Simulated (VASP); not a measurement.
# PtSe2 in VASP: further runs

The runs below take PtSe2 through single point, with PBE+D3(BJ).

All numbers are computed with VASP 6.6.1; they aren't measurements. Logs are shortened: lines on timing, memory, paths and dates and some standing lists are left out, and cuts for length are marked.

### 1 The cell of the first run

The cell holds a slab with vacuum, 3 atoms: a = 3.644 Å, b = 3.644 Å, c = 32.000 Å, α = 90.00°, β = 90.00°, γ = 120.00°.

### 2 Single point, PBE+D3(BJ)

Contents of INCAR:

```
PREC     = Accurate       # precision mode
ENCUT    = 400            # plane-wave cutoff, eV
EDIFF    = 1E-6           # SCF threshold, eV
ISMEAR   = 0              # smearing method
SIGMA    = 0.02           # smearing width, eV
LREAL    = False          # projectors in reciprocal space
LASPH    = True           # aspherical terms in the spheres
NELM     = 120            # most SCF steps
ALGO     = Normal         # electronic algorithm
ISIF     = 2              # what is computed and relaxed
LWAVE    = False          # write WAVECAR
LCHARG   = False          # write CHGCAR
LDIPOL   = True         
IDIPOL   = 3            
DIPOL    = 0.5 0.5 0.500
GGA      = PE             # functional
IVDW     = 12             # dispersion correction
NBANDS   = 18             # bands
GGA_COMPAT= False        
NELMDL   = -8
```

Contents of KPOINTS:

```
Automatic mesh
0
Gamma
  9 9 1
```

Contents of POSCAR:

```
PtSe2
1.0
    3.6440000000      0.0000000000      0.0000000000
   -1.8220000000      3.1557965714      0.0000000000
    0.0000000000      0.0000000000     32.0000000000
Pt Se
1 2
Direct
    0.0000000000      0.0000000000      0.5000000000
    0.3333333333      0.6666666667      0.5440937500
    0.6666666667      0.3333333333      0.4559062500
```

Potentials or basis: VASP PAW PBE potentials, release 64 (Pt, Se).

Launch:

```console
cat potpaw_PBE.64/Pt/POTCAR potpaw_PBE.64/Se/POTCAR > POTCAR
mpirun -np 1 vasp_std > vasp.out
```

OUTCAR:

```text
PREC = Accurate
   ENCUT = 400
   EDIFF = 1E-6
   ISMEAR = 0
   LREAL = False
   LASPH = True
   NELM = 120
   ISIF = 2
   GGA = PE
   IVDW = 12
   NELMDL = -8
 IVDW          = 12

 ion  position               nearest neighbor table
   1  0.000  0.000  0.500-   2 2.53   3 2.53   3 2.53   2 2.53   3 2.53   2 2.53
   2  0.333  0.667  0.544-   1 2.53   1 2.53   1 2.53
   3  0.667  0.333  0.456-   1 2.53   1 2.53   1 2.53

  LATTYP: Found a hexagonal cell.
 ALAT       =     3.6440000000
 C/A-ratio  =     8.7815587267

  Lattice vectors:

 A1 = (   3.6440000000,   0.0000000000,   0.0000000000)
 A2 = (  -1.8220000000,   3.1557965714,   0.0000000000)
 A3 = (   0.0000000000,   0.0000000000,  32.0000000000)

Analysis of symmetry for initial positions (statically):
=====================================================================
 Subroutine PRICEL returns:
 Original cell was already a primitive cell.

 Routine SETGRP: Setting up the symmetry group for a
 hexagonal supercell.

 Subroutine GETGRP returns: Found 12 space group operations
 (whereof 12 operations were pure point group operations)
 out of a pool of 24 trial point group operations.

The static configuration has the point symmetry D_3d.

Analysis of symmetry for dynamics (positions and initial velocities):
=====================================================================
 Subroutine PRICEL returns:
 Original cell was already a primitive cell.

 Routine SETGRP: Setting up the symmetry group for a
 hexagonal supercell.

 Subroutine GETGRP returns: Found 12 space group operations
 (whereof 12 operations were pure point group operations)
 out of a pool of 24 trial point group operations.

The dynamic configuration has the point symmetry D_3d.

 Subroutine INISYM returns: Found 12 space group operations
 (whereof 12 operations are pure point group operations),
 and found     1 'primitive' translations

----------------------------------------------------------------------------------------

                                     Primitive cell

  volume of cell :     367.9911

  direct lattice vectors                    reciprocal lattice vectors
     3.644000000  0.000000000  0.000000000     0.274423710  0.158438603  0.000000000
    -1.822000000  3.155796571  0.000000000     0.000000000  0.316877206  0.000000000
     0.000000000  0.000000000 32.000000000     0.000000000  0.000000000  0.031250000

  length of vectors
     3.644000000  3.644000000 32.000000000     0.316877206  0.316877206  0.031250000

  position of ions in fractional coordinates (direct lattice)
     0.000000000  0.000000000  0.500000000
     0.333333333  0.666666667  0.544093750
     0.666666667  0.333333333  0.455906250

  ion indices of the primitive-cell ions
   primitive index   ion index
                 1           1
                 2           2
                 3           3

----------------------------------------------------------------------------------------

 KPOINTS: Automatic mesh

Automatic generation of k-mesh.
 Grid dimensions read from file:
 generate k-points for:    9    9    1

 Generating k-lattice:

  Cartesian coordinates                     Fractional coordinates (reciprocal lattice)
     0.030491523  0.017604289  0.000000000     0.111111111  0.000000000  0.000000000
     0.000000000  0.035208578  0.000000000     0.000000000  0.111111111  0.000000000
     0.000000000  0.000000000  0.031250000     0.000000000  0.000000000  1.000000000

  Length of vectors
     0.035208578  0.035208578  0.031250000

  Shift w.r.t. Gamma in fractional coordinates (k-lattice)
     0.000000000  0.000000000  0.000000000

 Subroutine IBZKPT returns following result:
 ===========================================

 Found     12 irreducible k-points:

 Following reciprocal coordinates:
            Coordinates               Weight
  0.000000  0.000000  0.000000      1.000000
  0.111111  0.000000  0.000000      6.000000
  0.222222  0.000000  0.000000      6.000000
  0.333333  0.000000  0.000000      6.000000
  0.444444  0.000000  0.000000      6.000000
  0.111111  0.111111  0.000000      6.000000
  0.222222  0.111111  0.000000     12.000000
  0.333333  0.111111  0.000000     12.000000
  0.444444  0.111111  0.000000      6.000000
  0.222222  0.222222  0.000000      6.000000
  0.333333  0.222222  0.000000     12.000000
  0.333333  0.333333  0.000000      2.000000
   k-points           NKPTS =     12   k-points in BZ     NKDIM =     12   number of bands    NBANDS=     18
   number of dos      NEDOS =    301   number of ions     NIONS =      3
   total plane-waves  NPLWV = 120960
   dimension x,y,z NGX =    24 NGY =   24 NGZ =  210
   dimension x,y,z NGXF=    48 NGYF=   48 NGZF=  420
   ions per type =               1   2
   NGX,Y,Z   is equivalent  to a cutoff of  10.95, 10.95, 10.91 a.u.
   NGXF,Y,Z  is equivalent  to a cutoff of  21.90, 21.90, 21.82 a.u.
 SYSTEM =  unknown system
   PREC   = accura    normal or accurate (medium, high low for compatibility)
   ISTART =      0    job   : 0-new  1-cont  2-samecut
   ICHARG =      2    charge: 1-file 2-atom 10-const
   ISPIN  =      1    spin polarized calculation?
   LNONCOLLINEAR =      F non collinear calculations
   LSORBIT =      F    spin-orbit coupling
   LASPH  =      T    aspherical Exc in radial PAW
   ENCUT  =  400.0 eV  29.40 Ry    5.42 a.u.   5.94  5.94 52.18*2*pi/ulx,y,z
   NELM   =    120;   NELMIN=  2; NELMDL= -8     # of ELM steps
   EDIFF  = 0.1E-05   stopping-criterion for ELM
   LREAL  =      F    real-space projection
   EDIFFG = 0.1E-04   stopping-criterion for IOM
   NSW    =      0    number of steps for IOM
   IBRION =     -1    ionic relax: 0-MD 1-quasi-New 2-CG
   NFREE  =      0    steps in history (QN), initial steepest desc. (CG)
   ISIF   =      2    stress and relaxation
   ISYM   =      2    0-nonsym 1-usesym 2-fastsym
   POTIM  = 0.5000    time-step for ionic-motion
   TEBEG  =    0.0;   TEEND  =   0.0 temperature during run
   PSTRESS=    0.0 pullay stress
   NELECT =      22.0000    total number of electrons
   NUPDOWN=      -1.0000    fix difference up-down
   EMIN   =  10.00;   EMAX   =-10.00  energy-range for DOS
   EFERMI =   0.00;   METHOD = LEGACY
   ISMEAR =     0;   SIGMA  =   0.02  broadening in eV -4-tet -1-fermi 0-gaus
   EFERMI_NEDOS =   21; number of points for ismear=-14 and -15
   IALGO  =     38    algorithm
   IMIX   =      4    mixing-type and parameters
     AMIX     =   0.40;   BMIX     =  1.00
     AMIX_MAG =   1.60;   BMIX_MAG =  1.00
  volume/ion in A,a.u.               =     122.66       827.78
  Fermi-wavevector in a.u.,A,eV,Ry     =   0.640133  1.209675  5.575256  0.409770
  Thomas-Fermi vector in A             =   1.706039
   LORBIT       =      0    0 simple, 1 ext, 2 COOP (PROOUT), +10 PAW based schemes
   GGA     = PE    functional components
   LHFCALC =     F    Hartree Fock is set to
   AEXX    =    0.0000 exact exchange contribution
   IVDW    =    12    specifies the selected vdW correction
   LEPSILON=     F    determine dielectric tensor
   LRPA    =     F    only Hartree local field effects (RPA)
 non-spin polarized calculation
 Gauss-broadening in eV      SIGMA  =   0.02
  energy-cutoff  :      400.00
  volume of cell :      367.99
 maximum number of plane-waves:      6727
 NGX is ok and might be reduce to    24
   NGX = 11   NGY = 11   NGZ =105

 dipolmoment           0.000000      0.000000      0.000000 electrons x Angstroem

 number of electron      22.0000000 magnetization

 dipolmoment           0.000000      0.000000     -0.000000 electrons x Angstroem

 Free energy of the ion-electron system (eV)
  ---------------------------------------------------
  ext. energy  EPLUGINS =         0.00000000
  ---------------------------------------------------
  free energy    TOTEN  =       -14.21874993 eV

  energy without entropy =      -14.21874993  energy(sigma->0) =      -14.21874993

 E-fermi :  -3.4929     XC(G=0):  -2.1967

 val. band max:       -3.5886791822   @ k =   0.0000   0.0000   0.0000
 cond. band min:      -2.4565740550   @ k =   0.2222   0.2222   0.0000
 fundamental gap:      1.1321051272
 Fermi energy:        -3.4929393165

 k-point     1 :       0.0000    0.0000    0.0000
  band No.  band energies     occupation
      1     -17.6994      2.00000
      2     -16.2004      2.00000
      3      -9.0230      2.00000
      4      -8.5589      2.00000
      5      -8.5589      2.00000
      6      -6.5629      2.00000
[... 10 lines left out ...]
     17       1.9442      0.00000
     18       2.1912      0.00000

 k-point     2 :       0.1111    0.0000    0.0000
  band No.  band energies     occupation
      1     -17.5649      2.00000
      2     -16.1857      2.00000
      3      -8.8780      2.00000
      4      -8.6245      2.00000
      5      -8.4901      2.00000
      6      -6.7623      2.00000
[... 10 lines left out ...]
     17       2.3207      0.00000
     18       2.4454      0.00000

 k-point     3 :       0.2222    0.0000    0.0000
  band No.  band energies     occupation
      1     -17.1940      2.00000
      2     -16.1499      2.00000
      3      -8.7538      2.00000
      4      -8.4481      2.00000
      5      -8.3482      2.00000
      6      -7.5182      2.00000
[... 10 lines left out ...]
     17       2.6073      0.00000
     18       2.8779      0.00000

 k-point     4 :       0.3333    0.0000    0.0000
  band No.  band energies     occupation
      1     -16.7029      2.00000
      2     -16.1076      2.00000
      3      -9.0540      2.00000
      4      -8.3664      2.00000
      5      -8.2821      2.00000
      6      -7.7054      2.00000
[... 10 lines left out ...]
     17       3.3460      0.00000
     18       3.5690      0.00000

 k-point     5 :       0.4444    0.0000    0.0000
  band No.  band energies     occupation
      1     -16.3410      2.00000
      2     -16.0578      2.00000
      3      -9.7233      2.00000
      4      -8.3016      2.00000
      5      -8.0225      2.00000
      6      -7.5061      2.00000
[... 10 lines left out ...]
     17       4.0722      0.00000
     18       4.7685      0.00000

 k-point     6 :       0.1111    0.1111    0.0000
  band No.  band energies     occupation
      1     -17.3115      2.00000
      2     -16.1607      2.00000
      3      -8.6867      2.00000
      4      -8.6114      2.00000
      5      -8.4025      2.00000
      6      -7.0218      2.00000
[... 10 lines left out ...]
     17       2.6839      0.00000
     18       2.8516      0.00000

 k-point     7 :       0.2222    0.1111    0.0000
  band No.  band energies     occupation
      1     -16.8737      2.00000
      2     -16.1234      2.00000
      3      -8.7257      2.00000
      4      -8.4989      2.00000
      5      -8.1925      2.00000
      6      -7.6850      2.00000
[... 10 lines left out ...]
     17       3.1694      0.00000
     18       3.3854      0.00000

 k-point     8 :       0.3333    0.1111    0.0000
  band No.  band energies     occupation
      1     -16.4252      2.00000
      2     -16.0828      2.00000
      3      -9.3339      2.00000
      4      -8.4645      2.00000
      5      -8.0429      2.00000
      6      -7.4817      2.00000
[... 10 lines left out ...]
     17       3.9086      0.00000
     18       4.2910      0.00000

 k-point     9 :       0.4444    0.1111    0.0000
  band No.  band energies     occupation
      1     -16.2441      2.00000
      2     -16.0430      2.00000
      3      -9.6969      2.00000
      4      -8.4326      2.00000
      5      -7.7932      2.00000
      6      -7.4692      2.00000
[... 10 lines left out ...]
     17       4.5120      0.00000
     18       4.7226      0.00000

 k-point    10 :       0.2222    0.2222    0.0000
  band No.  band energies     occupation
      1     -16.4598      2.00000
      2     -16.0934      2.00000
      3      -8.9698      2.00000
      4      -8.5370      2.00000
      5      -7.9782      2.00000
      6      -7.5657      2.00000
[... 10 lines left out ...]
     17       4.0997      0.00000
     18       4.1819      0.00000

 k-point    11 :       0.3333    0.2222    0.0000
  band No.  band energies     occupation
      1     -16.1632      2.00000
      2     -16.0604      2.00000
      3      -9.2817      2.00000
      4      -8.5537      2.00000
      5      -8.0068      2.00000
      6      -7.4275      2.00000
[... 10 lines left out ...]
     17       4.7320      0.00000
     18       5.2790      0.00000

 k-point    12 :       0.3333    0.3333    0.0000
  band No.  band energies     occupation
      1     -16.0531      2.00000
      2     -16.0531      2.00000
      3      -8.9337      2.00000
      4      -8.5965      2.00000
      5      -8.5965      2.00000
      6      -7.2452      2.00000
[... 10 lines left out ...]
     17       5.0312      0.00000
     18       5.5549      0.00000

------------------------ aborting loop because EDIFF is reached ----------------------------------------

 vacuum level on the upper side and lower side of the slab       (xc-potential included)        -0.065        -0.065

 Edisp (eV)   -0.91412

 E8    (eV) :    -0.4196

  FORCE on cell =-STRESS in cart. coord.  units (eV):
  Direction    XX          YY          ZZ          XY          YZ          ZX
  --------------------------------------------------------------------------------------
  -------------------------------------------------------------------------------------
  Total      -0.06453    -0.06453    -1.66473     0.00000     0.00000     0.00000
  in kB      -0.28098    -0.28098    -7.24797     0.00000     0.00000     0.00000
  external pressure =       -2.60 kB  Pullay stress =        0.00 kB

 VOLUME and BASIS-vectors are now :
 -----------------------------------------------------------------------------
  energy-cutoff  :      400.00
  volume of cell :      367.99
      direct lattice vectors                 reciprocal lattice vectors
     3.644000000  0.000000000  0.000000000     0.274423710  0.158438603  0.000000000
    -1.822000000  3.155796571  0.000000000     0.000000000  0.316877206  0.000000000
     0.000000000  0.000000000 32.000000000     0.000000000  0.000000000  0.031250000

 POSITION                                       TOTAL-FORCE (eV/Angst)
 -----------------------------------------------------------------------------------
      0.00000      0.00000     16.00000         0.000000      0.000000      0.000000
     -0.00000      2.10386     17.41100        -0.000000      0.000000     -0.579678
      1.82200      1.05193     14.58900         0.000000     -0.000000      0.579678
 -----------------------------------------------------------------------------------
    total drift:                                0.000000      0.000000     -0.000000

  FREE ENERGIE OF THE ION-ELECTRON SYSTEM (eV)
  ---------------------------------------------------
  free  energy   TOTEN  =       -15.1328685245 eV

  energy  without entropy=      -15.1328685245  energy(sigma->0) =      -15.13286852

 vacuum level on the upper side and lower side of the slab         1.813         1.813
```

Wall time 75 s (1 thread of Intel Xeon 8481C, shared host); peak memory 0.33 GiB.

Results:

```yaml
Free_energy: -15.1329 eV
Largest_force: 0.580 eV/Å
Band_gap_on_the_k_mesh: 1.13 eV (least direct gap 1.34 eV)
Dispersion_energy_per_atom: -0.305 eV
```

Forces in eV/Å, atoms in the order of the input:
```
Pt   0.000  0.000  0.000
Se   0.000  0.000 -0.580
Se   0.000  0.000  0.580
```

Caveat: spin-orbit coupling is left out, which moves the levels of the heavy elements.

[end of part 1 of 3]
